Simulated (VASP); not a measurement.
# Eu (Pm-3m) in VASP: notebook, part 2 of 2

VASP 6.6.1. The steps go on from the part before.

## 4. Electric field gradients, r2SCAN, collinear spin, ferromagnetic start

POSCAR

```
Eu
1.0
    3.4929783778      0.0000000000      0.0000000000
    0.0000000000      3.4929783778      0.0000000000
    0.0000000000      0.0000000000      3.4929783778
Eu
1
Direct
    0.0000000000      0.0000000000      0.0000000000
```

INCAR.step1

```
SYSTEM = Eu
PREC = Accurate
ENCUT = 520
ISMEAR = -1
SIGMA = 0.05
LREAL = .FALSE.
LASPH = .TRUE.
NELM = 150
ISPIN = 2
MAGMOM = 7
LMAXMIX = 6
NBANDS = 18
GGA = PE
ALGO = Normal
EDIFF = 1E-4
LWAVE = .TRUE.
LCHARG = .FALSE.
```

INCAR.step2

```
SYSTEM = Eu
PREC = Accurate
ENCUT = 520
EDIFF = 1E-8
ISMEAR = -1
SIGMA = 0.05
LREAL = .FALSE.
LASPH = .TRUE.
NELM = 150
ALGO = Normal
ISIF = 2
LWAVE = .FALSE.
LCHARG = .FALSE.
ISPIN = 2
MAGMOM = 7
LORBIT = 11
LMAXMIX = 6
METAGGA = R2SCAN
LMIXTAU = .TRUE.
LEFG = .TRUE.
NBANDS = 18
ISTART = 1
```

KPOINTS

```
Automatic mesh
0
G
  11 11 11
  0 0 0
```

Potentials or basis: VASP PAW PBE potentials, release 64 (Eu).

The run is started by

```
$ cat potpaw_PBE.64/Eu/POTCAR > POTCAR
$ cp INCAR.step1 INCAR
$ mpirun -np 1 vasp_std > vasp.out
$ cp INCAR.step2 INCAR
$ mpirun -np 1 vasp_std > vasp.out
```

OUTCAR:

```text
SYSTEM = Eu
   PREC = Accurate
   ENCUT = 520
   EDIFF = 1E-8
   ISMEAR = -1
   LREAL = .FALSE.
   LASPH = .TRUE.
   NELM = 150
   ISIF = 2
   ISPIN = 2
   LORBIT = 11
   METAGGA = R2SCAN
   ISTART = 1

 ion  position               nearest neighbor table
   1  0.000  0.000  0.000-

  LATTYP: Found a simple cubic cell.
 ALAT       =     3.4929783778

  Lattice vectors:

 A1 = (   3.4929783778,   0.0000000000,   0.0000000000)
 A2 = (   0.0000000000,   3.4929783778,   0.0000000000)
 A3 = (   0.0000000000,   0.0000000000,   3.4929783778)

Analysis of symmetry for initial positions (statically):
=====================================================================
 Subroutine PRICEL returns:
 Original cell was already a primitive cell.

 Routine SETGRP: Setting up the symmetry group for a
 simple cubic supercell.

 Subroutine GETGRP returns: Found 48 space group operations
 (whereof 48 operations were pure point group operations)
 out of a pool of 48 trial point group operations.

The static configuration has the point symmetry O_h .

Analysis of symmetry for dynamics (positions and initial velocities):
=====================================================================
 Subroutine PRICEL returns:
 Original cell was already a primitive cell.

 Routine SETGRP: Setting up the symmetry group for a
 simple cubic supercell.

 Subroutine GETGRP returns: Found 48 space group operations
 (whereof 48 operations were pure point group operations)
 out of a pool of 48 trial point group operations.

The dynamic configuration has the point symmetry O_h .

Analysis of structural, dynamic, and magnetic symmetry:
=====================================================================
 Subroutine PRICEL returns:
 Original cell was already a primitive cell.

 Routine SETGRP: Setting up the symmetry group for a
 simple cubic supercell.

 Subroutine GETGRP returns: Found 48 space group operations
 (whereof 48 operations were pure point group operations)
 out of a pool of 48 trial point group operations.

The overall configuration has the point symmetry O_h .

 Subroutine INISYM returns: Found 48 space group operations
 (whereof 48 operations are pure point group operations),
 and found     1 'primitive' translations

----------------------------------------------------------------------------------------

                                     Primitive cell

  volume of cell :      42.6175

  direct lattice vectors                    reciprocal lattice vectors
     3.492978378  0.000000000  0.000000000     0.286288632  0.000000000  0.000000000
     0.000000000  3.492978378  0.000000000     0.000000000  0.286288632  0.000000000
     0.000000000  0.000000000  3.492978378     0.000000000  0.000000000  0.286288632

  length of vectors
     3.492978378  3.492978378  3.492978378     0.286288632  0.286288632  0.286288632

  position of ions in fractional coordinates (direct lattice)
     0.000000000  0.000000000  0.000000000

[... 87 lines left out ...]
   NUPDOWN=      -1.0000    fix difference up-down
   EMIN   =  10.00;   EMAX   =-10.00  energy-range for DOS
   EFERMI =   0.00;   METHOD = LEGACY
   ISMEAR =    -1;   SIGMA  =   0.05  broadening in eV -4-tet -1-fermi 0-gaus
   EFERMI_NEDOS =   21; number of points for ismear=-14 and -15
   IALGO  =     38    algorithm
   IMIX   =      4    mixing-type and parameters
     AMIX     =   0.40;   BMIX     =  1.00
     AMIX_MAG =   1.60;   BMIX_MAG =  1.00
  volume/ion in A,a.u.               =      42.62       287.60
  Fermi-wavevector in a.u.,A,eV,Ry     =   1.205115  2.277338 19.759778  1.452303
  Thomas-Fermi vector in A             =   2.340821
   LORBIT       =     11    0 simple, 1 ext, 2 COOP (PROOUT), +10 PAW based schemes
   METAGGA = R2SCAN    functional components
   LHFCALC =     F    Hartree Fock is set to
   AEXX    =    0.0000 exact exchange contribution
   IVDW    =     0    specifies the selected vdW correction
   LEPSILON=     F    determine dielectric tensor
   LRPA    =     F    only Hartree local field effects (RPA)
 spin polarized calculation
  energy-cutoff  :      520.00
  volume of cell :       42.62
 maximum number of plane-waves:      1189
 NGX is ok and might be reduce to    28
   NGX = 13   NGY = 13   NGZ = 13

 number of electron      16.9999992 magnetization       7.1798533

 Free energy of the ion-electron system (eV)
  ---------------------------------------------------
  ext. energy  EPLUGINS =         0.00000000
  ---------------------------------------------------
  free energy    TOTEN  =       -39.28289018 eV

  energy without entropy =      -39.27261965  energy(sigma->0) =      -39.27775492

 E-fermi :   1.8858     XC(G=0):  -9.2347

 val. band max:        1.8643815064   @ k =   0.4545   0.2727   0.2727
 cond. band min:       1.8874030806   @ k =   0.4545   0.1818   0.0909
 fundamental gap:      0.0230215742
 Fermi energy:         1.8857774676

 spin component 1

 k-point     1 :       0.0000    0.0000    0.0000
  band No.  band energies     occupation
      1     -41.3627      1.00000
      2     -19.2587      1.00000
      3     -19.2587      1.00000
      4     -19.2587      1.00000
      5      -2.2815      1.00000
      6       1.3129      0.99999
[... 493 lines left out ...]
     17       7.0903      0.00000
     18       9.7376      0.00000

 [... further k-points ...]

 spin component 2

 k-point     1 :       0.0000    0.0000    0.0000
  band No.  band energies     occupation
      1     -37.6661      1.00000
      2     -16.5807      1.00000
      3     -16.5807      1.00000
      4     -16.5807      1.00000
      5      -1.5307      1.00000
      6       3.0059      0.00000
[... 493 lines left out ...]
     17       8.8953      0.00000
     18      11.2781      0.00000

 [... further k-points ...]
[... 5 lines left out ...]
  --------------------------------------------------------------------------------------
  -------------------------------------------------------------------------------------
  Total       -0.1477977     -0.1477977     -0.1477977      0.0000000      0.0000000     -0.0000000
  in kB       -5.5563638     -5.5563638     -5.5563638      0.0000000      0.0000000     -0.0000000
  external PRESSURE =      -5.5563638 kB  Pullay stress =       0.0000000 kB

 VOLUME and BASIS-vectors are now :
 -----------------------------------------------------------------------------
  energy-cutoff  :      520.00
  volume of cell :       42.62
      direct lattice vectors                 reciprocal lattice vectors
     3.492978378  0.000000000  0.000000000     0.286288632  0.000000000  0.000000000
     0.000000000  3.492978378  0.000000000     0.000000000  0.286288632  0.000000000
     0.000000000  0.000000000  3.492978378     0.000000000  0.000000000  0.286288632

 POSITION                                       TOTAL-FORCE (eV/Angst)
 -----------------------------------------------------------------------------------
      0.00000      0.00000      0.00000         0.000000      0.000000      0.000000
 -----------------------------------------------------------------------------------
    total drift:                               -0.000000     -0.000000     -0.000000

  FREE ENERGIE OF THE ION-ELECTRON SYSTEM (eV)
  ---------------------------------------------------
  free  energy   TOTEN  =       -39.2828901795 eV

  energy  without entropy=      -39.2726196507  energy(sigma->0) =      -39.27775492

 Electric field gradients (V/A^2)
---------------------------------------------------------------------
 ion       V_xx      V_yy      V_zz      V_xy      V_xz      V_yz
---------------------------------------------------------------------
   1      -0.000    -0.000     0.000    -0.000    -0.000    -0.000
---------------------------------------------------------------------

 Electric field gradients after diagonalization (V/A^2)
 (convention: |V_zz| > |V_xx| > |V_yy|)
----------------------------------------------------------------------
 ion       V_xx      V_yy      V_zz     asymmetry (V_yy - V_xx)/ V_zz
----------------------------------------------------------------------
   1      -0.000    -0.000     0.000       0.102
----------------------------------------------------------------------

           NMR quadrupolar parameters

 Cq : quadrupolar parameter    Cq=e*Q*V_zz/h
 eta: asymmetry parameters     (V_yy - V_xx)/ V_zz
 Q  : nuclear electric quadrupole moment in mb (millibarn)
----------------------------------------------------------------------
 ion       Cq(MHz)       eta       Q (mb)
----------------------------------------------------------------------
   1       0.000       0.102       1.000
----------------------------------------------------------------------

 total charge

# of ion       s       p       d       f       tot
--------------------------------------------------
    1        2.082   5.755   0.310   6.698  14.845

 magnetization (x)

# of ion       s       p       d       f       tot
--------------------------------------------------
    1       -0.003  -0.185   0.121   6.693   6.626
```

It took 4 min on 1 thread of Intel Xeon 6975P-C (Granite Rapids), shared host; peak memory 0.24 GiB.

Results:

* Free energy: -39.2829 eV
* Pressure: -0.6 GPa
* Net moment: 7.18 μB per cell
* Site moments: Eu +6.63 μB
* Largest electric field gradient by atom: zero within the noise of the run
* Valence electrons inside the program's atomic spheres: Eu 14.85

Caveat: the PAW data sets were made with another functional, which shifts forces and pressure a little; spin-orbit coupling is left out, which moves the levels of the heavy elements; semilocal functionals describe open f shells poorly, which spoils levels, moments and volumes. The state reached can hang on the start; a lower one may exist.

## 5. Overview

```csv
level,cell,gap on the mesh (eV),pressure (GPa),moment (μB)
LDA,"a = 3.493 Å, 1 atom",none,-2.7,7.22
r2SCAN,"a = 3.446 Å, 1 atom",none,-0.2,7.17
r2SCAN,"a = 3.493 Å, 1 atom",none,-0.6,7.18
```

Alike in all rows: task electric field gradients; potentials or basis VASP PAW PBE potentials, release 64 (Eu); spin collinear, ferromagnetic start; k mesh 11 × 11 × 11; cutoff (eV) 520; smearing fermi-dirac 0.05 eV.

Caveats: the PAW data sets were made with another functional, which shifts forces and pressure a little; spin-orbit coupling is left out, which moves the levels of the heavy elements; semilocal functionals describe open f shells poorly, which spoils levels, moments and volumes.

Total energies depend on the potentials used, so only differences within one code and one set of settings carry meaning.
